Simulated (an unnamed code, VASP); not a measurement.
# MgF2: VASP beside the unnamed code

POSCAR

```
MgF2
1.0
    4.6151966100      0.0000000000      0.0000000000
    0.0000000000      4.6151966100      0.0000000000
    0.0000000000      0.0000000000      3.0477835100
Mg F
2 4
Direct
    0.5000000000      0.5000000000      0.5000000000
    0.0000000000      0.0000000000      0.0000000000
    0.6970798600      0.6970798600      0.0000000000
    0.8029201400      0.1970798600      0.5000000000
    0.3029201400      0.3029201400      0.0000000000
    0.1970798600      0.8029201400      0.5000000000
```

The input INCAR.step1:

```
SYSTEM = MgF2
PREC = Accurate
ENCUT = 580
ISMEAR = -1
SIGMA = 0.01
LREAL = .FALSE.
LASPH = .TRUE.
NELM = 120
NBANDS = 25
GGA = PE
ALGO = Normal
EDIFF = 1E-5
LWAVE = .TRUE.
LCHARG = .FALSE.
GGA_COMPAT = .FALSE.
```

INCAR.step2

```
SYSTEM = MgF2
PREC = Accurate
ENCUT = 580
EDIFF = 1E-8
ISMEAR = -1
SIGMA = 0.01
LREAL = .FALSE.
LASPH = .TRUE.
NELM = 120
ALGO = Normal
ISIF = 2
LWAVE = .FALSE.
LCHARG = .FALSE.
METAGGA = R2SCAN
LMIXTAU = .TRUE.
LEFG = .TRUE.
NBANDS = 25
ISTART = 1
GGA_COMPAT = .FALSE.
```

KPOINTS

```
regular mesh
0
G
  7 7 11
  0 0 0
```

Input for the unnamed code:

```yaml
crystal:
  lattice:
    - [4.61519661, 0.0, 0.0]
    - [0.0, 4.61519661, 0.0]
    - [0.0, 0.0, 3.04778351]
  atoms:
    - { symbol: Mg, position: [0.5, 0.5, 0.5] }
    - { symbol: Mg, position: [0.0, 0.0, 0.0] }
    - { symbol: F, position: [0.69707986, 0.69707986, 0.0] }
    - { symbol: F, position: [0.80292014, 0.19707986, 0.5] }
    - { symbol: F, position: [0.30292014, 0.30292014, 0.0] }
    - { symbol: F, position: [0.19707986, 0.80292014, 0.5] }
kpoints:
  mp_grid: { grid: [7, 7, 11] }
scf:
  occupations: { method: fermi_dirac, width: 0.01 }
hamiltonian:
  xc: r2scan
  pseudopotentials: { kind: paw }
output:
  forces: true
  stress: true
  populations: true
  efg: { quadrupole_moments_barn: { Mg: 0.1994 }, contact_densities: true }
```

Alike in both runs: task electric field gradients; functional r2SCAN; k mesh 7 × 7 × 11; occupations fermi-dirac, width 0.01 eV; no spin polarisation.

|  | VASP | unnamed code |
| --- | --- | --- |
| version | VASP 6.6.1 | unnamed code |
| potentials or method | VASP PAW PBE potentials, release 64 (Mg, F) | plane-wave PAW, scalar-relativistic |
| plane-wave cutoff (eV) | 580 | 500 |
| valence electrons in the cell | 32 | 48 |

```csv
,VASP,unnamed code,unnamed code less VASP
gap on the k mesh at the Fermi level (eV),8.04,8.08,+0.041
pressure (GPa),-1.1,0.2,+1.31
"traceless stress, the component that is largest in VASP (GPa)",-0.25,-0.16,+0.091
rms of the force components (eV/Å),0.005,0.001,-0.0035
size of Vzz on the site where it differs most (V/Å²),46.0,47.0,+1.04
```

VASP's potentials were made for PBE, not for r2SCAN. Atom by atom the forces differ by 0.004 eV/Å (rms over components). The functional is the same, so the differences come from potentials, cutoffs and numerics. VASP's potentials hold 32 valence electrons a cell and the unnamed code's 48, so a difference there can come from the potentials and not from the codes.

Run times:

- unnamed code: 21 s of wall time on 1 thread of an Arm Neoverse V1, started by `dft run input.yaml --threads 1 --pin off --max-ram 3072MiB --backend cpu --events-out ev --progress --plain --runs-dir out`.

Each run was timed once on a host shared with other jobs, which can slow it. A run may also have computed things that aren't shown. The unnamed code was a development build. These times show the scale of the cost.
